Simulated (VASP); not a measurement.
# PbF2 (P6/mmm) in VASP: notebook

PbF2 is run at these levels: PBE; tasks: single point.

Everything below comes from runs of VASP 6.6.1. Logs are shortened: lines on timing, memory, paths and dates and some standing lists are left out, and cuts for length are marked.

## Step 1: The cell of the first run

The structure is hexagonal, space group P6/mmm (No. 191). The conventional cell has a = 4.067 Å, b = 4.067 Å, c = 3.103 Å, α = 90.00°, β = 90.00°, γ = 120.00°. Pb (site symmetry 6/mmm) has 12 F at 2.81 Å and 2 Pb at 3.10 Å within 3.7 Å. Within 3.2 Å of F (site symmetry -6m2) lie 5 F at 2.35 to 3.10 Å and 6 Pb at 2.81 Å.

## Step 2: Single point, PBE

The input, INCAR:

```
  ALGO = Normal
  EDIFF = 1E-6
  ENCUT = 600
  GGA = PE
  GGA_COMPAT = False
  ISIF = 2
  ISMEAR = 1
  LASPH = True
  LCHARG = False
  LREAL = False
  LWAVE = False
  NBANDS = 21
  NELM = 120
  PREC = Accurate
  SIGMA = 0.02
```

The input, KPOINTS:

```
k-points
0
Gamma
  5 5 6
```

The input, POSCAR:

```
PbF2
1.0
    4.0667233818      0.0000000000      0.0000000000
   -2.0333616909      3.5218857588      0.0000000000
    0.0000000000      0.0000000000      3.1031349254
Pb F
1 2
Direct
    0.0000000000      0.0000000000      0.0000000000
    0.3333333333      0.6666666667      0.5000000000
    0.6666666667      0.3333333333      0.5000000000
```

Potentials or basis: VASP PAW PBE potentials, release 64 (Pb_d, F).

On the command line:

```sh
$ cat potpaw_PBE.64/Pb_d/POTCAR potpaw_PBE.64/F/POTCAR > POTCAR
$ mpirun -np 1 vasp_std > vasp.out
```

OUTCAR:

```text
EDIFF = 1E-6
   ENCUT = 600
   GGA = PE
   ISIF = 2
   ISMEAR = 1
   LASPH = True
   LREAL = False
   NELM = 120
   PREC = Accurate

 ion  position               nearest neighbor table
   1  0.000  0.000  0.000-   2 2.81   3 2.81   2 2.81   3 2.81   2 2.81   2 2.81   3 2.81   3 2.81
                             3 2.81   3 2.81   2 2.81   2 2.81
   2  0.333  0.667  0.500-   1 2.81   1 2.81   1 2.81   1 2.81   1 2.81   1 2.81
   3  0.667  0.333  0.500-   1 2.81   1 2.81   1 2.81   1 2.81   1 2.81   1 2.81

  LATTYP: Found a hexagonal cell.
 ALAT       =     4.0667233818
 C/A-ratio  =     0.7630553234

  Lattice vectors:

 A1 = (   4.0667233818,   0.0000000000,   0.0000000000)
 A2 = (  -2.0333616909,   3.5218857588,   0.0000000000)
 A3 = (   0.0000000000,   0.0000000000,   3.1031349254)

Analysis of symmetry for initial positions (statically):
=====================================================================
 Subroutine PRICEL returns:
 Original cell was already a primitive cell.

 Routine SETGRP: Setting up the symmetry group for a
 hexagonal supercell.

 Subroutine GETGRP returns: Found 24 space group operations
 (whereof 24 operations were pure point group operations)
 out of a pool of 24 trial point group operations.

The static configuration has the point symmetry D_6h.

Analysis of symmetry for dynamics (positions and initial velocities):
=====================================================================
 Subroutine PRICEL returns:
 Original cell was already a primitive cell.

 Routine SETGRP: Setting up the symmetry group for a
 hexagonal supercell.

 Subroutine GETGRP returns: Found 24 space group operations
 (whereof 24 operations were pure point group operations)
 out of a pool of 24 trial point group operations.

The dynamic configuration has the point symmetry D_6h.

 Subroutine INISYM returns: Found 24 space group operations
 (whereof 24 operations are pure point group operations),
 and found     1 'primitive' translations

----------------------------------------------------------------------------------------

                                     Primitive cell

  volume of cell :      44.4448

  direct lattice vectors                    reciprocal lattice vectors
     4.066723382  0.000000000  0.000000000     0.245898210  0.141969398  0.000000000
    -2.033361691  3.521885759  0.000000000     0.000000000  0.283938795  0.000000000
     0.000000000  0.000000000  3.103134925     0.000000000  0.000000000  0.322254760

  length of vectors
     4.066723382  4.066723382  3.103134925     0.283938795  0.283938795  0.322254760

  position of ions in fractional coordinates (direct lattice)
     0.000000000  0.000000000  0.000000000
     0.333333333  0.666666667  0.500000000
     0.666666667  0.333333333  0.500000000

  ion indices of the primitive-cell ions
   primitive index   ion index
                 1           1
                 2           2
                 3           3

----------------------------------------------------------------------------------------

 KPOINTS: k-points

Automatic generation of k-mesh.
 Grid dimensions read from file:
 generate k-points for:    5    5    6

 Generating k-lattice:

  Cartesian coordinates                     Fractional coordinates (reciprocal lattice)
     0.049179642  0.028393880  0.000000000     0.200000000  0.000000000  0.000000000
     0.000000000  0.056787759  0.000000000     0.000000000  0.200000000  0.000000000
     0.000000000  0.000000000  0.053709127     0.000000000  0.000000000  0.166666667

  Length of vectors
     0.056787759  0.056787759  0.053709127

  Shift w.r.t. Gamma in fractional coordinates (k-lattice)
     0.000000000  0.000000000  0.000000000

 Subroutine IBZKPT returns following result:
 ===========================================

 Found     20 irreducible k-points:

 Following reciprocal coordinates:
            Coordinates               Weight
  0.000000  0.000000  0.000000      1.000000
  0.200000 -0.000000  0.000000      6.000000
  0.400000  0.000000  0.000000      6.000000
  0.200000  0.200000  0.000000      6.000000
  0.400000  0.200000  0.000000      6.000000
  0.000000  0.000000  0.166667      2.000000
[... 12 lines left out ...]
  0.200000  0.200000  0.500000      6.000000
  0.400000  0.200000  0.500000      6.000000
   k-points           NKPTS =     20   k-points in BZ     NKDIM =     20   number of bands    NBANDS=     21
   number of dos      NEDOS =    301   number of ions     NIONS =      3
   total plane-waves  NPLWV =  28672
   dimension x,y,z NGX =    32 NGY =   32 NGZ =   28
   dimension x,y,z NGXF=    64 NGYF=   64 NGZF=   56
   ions per type =               1   2
   NGX,Y,Z   is equivalent  to a cutoff of  13.08, 13.08, 15.00 a.u.
   NGXF,Y,Z  is equivalent  to a cutoff of  26.16, 26.16, 30.00 a.u.
 SYSTEM =  unknown system
   PREC   = accura    normal or accurate (medium, high low for compatibility)
   ISTART =      0    job   : 0-new  1-cont  2-samecut
   ICHARG =      2    charge: 1-file 2-atom 10-const
   ISPIN  =      1    spin polarized calculation?
   LNONCOLLINEAR =      F non collinear calculations
   LSORBIT =      F    spin-orbit coupling
   LASPH  =      T    aspherical Exc in radial PAW
   ENCUT  =  600.0 eV  44.10 Ry    6.64 a.u.   8.12  8.12  6.20*2*pi/ulx,y,z
   NELM   =    120;   NELMIN=  2; NELMDL= -5     # of ELM steps
   EDIFF  = 0.1E-05   stopping-criterion for ELM
   LREAL  =      F    real-space projection
   EDIFFG = 0.1E-04   stopping-criterion for IOM
   NSW    =      0    number of steps for IOM
   IBRION =     -1    ionic relax: 0-MD 1-quasi-New 2-CG
   NFREE  =      0    steps in history (QN), initial steepest desc. (CG)
   ISIF   =      2    stress and relaxation
   ISYM   =      2    0-nonsym 1-usesym 2-fastsym
   POTIM  = 0.5000    time-step for ionic-motion
   TEBEG  =    0.0;   TEEND  =   0.0 temperature during run
   PSTRESS=    0.0 pullay stress
   NELECT =      28.0000    total number of electrons
   NUPDOWN=      -1.0000    fix difference up-down
   EMIN   =  10.00;   EMAX   =-10.00  energy-range for DOS
   EFERMI =   0.00;   METHOD = LEGACY
   ISMEAR =     1;   SIGMA  =   0.02  broadening in eV -4-tet -1-fermi 0-gaus
   EFERMI_NEDOS =   21; number of points for ismear=-14 and -15
   IALGO  =     38    algorithm
   IMIX   =      4    mixing-type and parameters
     AMIX     =   0.40;   BMIX     =  1.00
     AMIX_MAG =   1.60;   BMIX_MAG =  1.00
  volume/ion in A,a.u.               =      14.81        99.98
  Fermi-wavevector in a.u.,A,eV,Ry     =   1.403419  2.652077 26.797826  1.969585
  Thomas-Fermi vector in A             =   2.526083
   LORBIT       =      0    0 simple, 1 ext, 2 COOP (PROOUT), +10 PAW based schemes
   GGA     = PE    functional components
   LHFCALC =     F    Hartree Fock is set to
   AEXX    =    0.0000 exact exchange contribution
   IVDW    =     0    specifies the selected vdW correction
   LEPSILON=     F    determine dielectric tensor
   LRPA    =     F    only Hartree local field effects (RPA)
 non-spin polarized calculation
 Methfessel and Paxton  Order N= 1 SIGMA  =   0.02
  energy-cutoff  :      600.00
  volume of cell :       44.44
 maximum number of plane-waves:      1498
   NGX = 17   NGY = 17   NGZ = 13

 number of electron      27.9999993 magnetization

 Free energy of the ion-electron system (eV)
  ---------------------------------------------------
  ext. energy  EPLUGINS =         0.00000000
  ---------------------------------------------------
  free energy    TOTEN  =       -12.70737696 eV

  energy without entropy =      -12.70737696  energy(sigma->0) =      -12.70737696

 E-fermi :   3.6203     XC(G=0): -10.5732

 val. band max:        3.5049665956   @ k =   0.4000   0.2000   0.5000
 cond. band min:       4.3070215238   @ k =   0.0000   0.0000   0.5000
 fundamental gap:      0.8020549282
 Fermi energy:         3.6202780068

 k-point     1 :       0.0000    0.0000    0.0000
  band No.  band energies     occupation
      1     -17.5003      2.00000
      2     -16.0876      2.00000
      3     -12.4321      2.00000
      4     -11.8845      2.00000
      5     -11.8845      2.00000
      6     -11.7936      2.00000
[... 13 lines left out ...]
     20      18.8365      0.00000
     21      19.1444      0.00000

 k-point     2 :       0.2000   -0.0000    0.0000
  band No.  band energies     occupation
      1     -17.3767      2.00000
      2     -16.2210      2.00000
      3     -12.4271      2.00000
      4     -11.8617      2.00000
      5     -11.8512      2.00000
      6     -11.8019      2.00000
[... 13 lines left out ...]
     20      19.0725      0.00000
     21      21.5935      0.00000

 k-point     3 :       0.4000    0.0000    0.0000
  band No.  band energies     occupation
      1     -17.0904      2.00000
      2     -16.5164      2.00000
      3     -12.4197      2.00000
      4     -11.8243      2.00000
      5     -11.8153      2.00000
      6     -11.8047      2.00000
[... 13 lines left out ...]
     20      19.7467      0.00000
     21      20.9572      0.00000

 k-point     4 :       0.2000    0.2000    0.0000
  band No.  band energies     occupation
      1     -17.1656      2.00000
      2     -16.4387      2.00000
      3     -12.4209      2.00000
      4     -11.8308      2.00000
      5     -11.8151      2.00000
      6     -11.8104      2.00000
[... 13 lines left out ...]
     20      19.2826      0.00000
     21      21.5717      0.00000

 k-point     5 :       0.4000    0.2000    0.0000
  band No.  band energies     occupation
      1     -16.9297      2.00000
      2     -16.6747      2.00000
      3     -12.4173      2.00000
      4     -11.8143      2.00000
      5     -11.8102      2.00000
      6     -11.8033      2.00000
[... 13 lines left out ...]
     20      18.9012      0.00000
     21      21.6190      0.00000
[... 286 lines left out ...]
     20      18.7201      0.00000
     21      19.1110      0.00000

 k-point    18 :       0.4000    0.0000    0.5000
  band No.  band energies     occupation
      1     -16.9772      2.00000
      2     -16.3765      2.00000
      3     -12.0607      2.00000
      4     -11.9527      2.00000
      5     -11.8579      2.00000
      6     -11.7935      2.00000
[... 13 lines left out ...]
     20      19.5173      0.00000
     21      21.4021      0.00000

 k-point    19 :       0.2000    0.2000    0.5000
  band No.  band energies     occupation
      1     -17.0283      2.00000
      2     -16.3175      2.00000
      3     -12.0397      2.00000
      4     -11.9816      2.00000
      5     -11.8438      2.00000
      6     -11.8098      2.00000
[... 13 lines left out ...]
     20      19.2383      0.00000
     21      19.4553      0.00000

 k-point    20 :       0.4000    0.2000    0.5000
  band No.  band energies     occupation
      1     -16.8302      2.00000
      2     -16.5427      2.00000
      3     -12.0265      2.00000
      4     -11.9604      2.00000
      5     -11.8408      2.00000
      6     -11.8019      2.00000
[... 13 lines left out ...]
     20      18.8786      0.00000
     21      21.5442      0.00000

------------------------ aborting loop because EDIFF is reached ----------------------------------------

  FORCE on cell =-STRESS in cart. coord.  units (eV):
  Direction    XX          YY          ZZ          XY          YZ          ZX
  --------------------------------------------------------------------------------------
  -------------------------------------------------------------------------------------
  Total        0.3093382      0.3093382      0.2073834      0.0000000      0.0000000     -0.0000000
  in kB       11.1512519     11.1512519      7.4759083      0.0000000      0.0000000     -0.0000000
  external PRESSURE =       9.9261374 kB  Pullay stress =       0.0000000 kB

 VOLUME and BASIS-vectors are now :
 -----------------------------------------------------------------------------
  energy-cutoff  :      600.00
  volume of cell :       44.44
      direct lattice vectors                 reciprocal lattice vectors
     4.066723382  0.000000000  0.000000000     0.245898210  0.141969398  0.000000000
    -2.033361691  3.521885759  0.000000000     0.000000000  0.283938795  0.000000000
     0.000000000  0.000000000  3.103134925     0.000000000  0.000000000  0.322254760

 POSITION                                       TOTAL-FORCE (eV/Angst)
 -----------------------------------------------------------------------------------
      0.00000      0.00000      0.00000         0.000000      0.000000      0.000000
     -0.00000      2.34792      1.55157         0.000000      0.000000      0.000000
      2.03336      1.17396      1.55157        -0.000000     -0.000000     -0.000000
 -----------------------------------------------------------------------------------
    total drift:                                0.000000      0.000000      0.000000

  FREE ENERGIE OF THE ION-ELECTRON SYSTEM (eV)
  ---------------------------------------------------
  free  energy   TOTEN  =       -12.7073769647 eV

  energy  without entropy=      -12.7073769647  energy(sigma->0) =      -12.70737696
```

Wall time 16 s (1 thread of Intel Xeon 8481C, shared host); peak memory 0.18 GiB.

Results:

| Quantity | Value |
| --- | --- |
| Free energy | -12.7074 eV |
| Pressure | 1.0 GPa |
| Band gap on the k mesh | 0.80 eV (least direct gap 1.00 eV) |

Stress tensor (GPa, compression positive):
```
1.12 0.00 0.00
0.00 1.12 0.00
0.00 0.00 0.75
```

Levels at points of the mesh, in eV from the valence-band top:
```csv
k point,band 12,band 13,band 14,band 15,band 16,band 17
"(0.00, 0.00, 0.00)",-1.32,-1.32,-0.80,6.54,6.54,10.73
"(0.00, 0.00, 0.50)",-0.62,-0.62,-0.20,0.80,7.31,7.31
```

Caveat: spin-orbit coupling is left out, which moves the levels of the heavy elements.

## Step 3: Single point, PBE

This run uses another cell than the first one, of 15.27 Å³/atom.

The input, INCAR:

```
SYSTEM = PbF2
PREC = Accurate
ENCUT = 600
EDIFF = 1E-6
ISMEAR = 1
SIGMA = 0.02
LREAL = .FALSE.
LASPH = .TRUE.
NELM = 120
ALGO = Normal
ISIF = 2
LWAVE = .FALSE.
LCHARG = .TRUE.
GGA = PE
LELF = .TRUE.
LVHAR = .TRUE.
NBANDS = 21
GGA_COMPAT = .FALSE.
```

The input, KPOINTS:

```
Automatic mesh
0
G
  5 5 6
  0 0 0
```

The input, POSCAR:

```
PbF2
1.0
    4.1075977124      0.0000000000      0.0000000000
   -2.0537988562      3.5572839674      0.0000000000
    0.0000000000      0.0000000000      3.1343243009
Pb F
1 2
Direct
    0.0000000000      0.0000000000      0.0000000000
    0.3333333333      0.6666666667      0.5000000000
    0.6666666667      0.3333333333      0.5000000000
```

Potentials or basis: VASP PAW PBE potentials, release 64 (Pb_d, F).

On the command line:

```sh
$ cat potpaw_PBE.64/Pb_d/POTCAR potpaw_PBE.64/F/POTCAR > POTCAR
$ mpirun -np 1 vasp_std > vasp.out
```

Run time: 20 s. Hardware: 1 thread of Intel Xeon (Emerald Rapids), shared host; peak memory 0.19 GiB.

Results (log left out):

```
Free energy            : -12.7089 eV
Pressure               : -1.3 GPa
Band gap on the k mesh : 0.76 eV (least direct gap 1.08 eV)
```

Stress tensor (GPa, compression positive):
```
-1.36  0.00  0.00
 0.00 -1.36  0.00
 0.00  0.00 -1.12
```

Levels at points of the mesh, in eV from the valence-band top:
| k point | band 10 | band 11 | band 12 | band 13 | band 14 | band 15 | band 16 | band 17 | band 18 | band 19 |
| --- | --- | --- | --- | --- | --- | --- | --- | --- | --- | --- |
| (0.00, 0.00, 0.00) | -2.63 | -1.93 | -1.26 | -1.26 | -0.77 | 6.35 | 6.35 | 10.58 | 10.73 | 15.08 |
| (0.00, 0.00, 0.50) | -2.53 | -1.52 | -0.60 | -0.60 | -0.32 | 0.76 | 7.09 | 7.09 | 13.64 | 13.64 |

Caveat: spin-orbit coupling is left out, which moves the levels of the heavy elements.
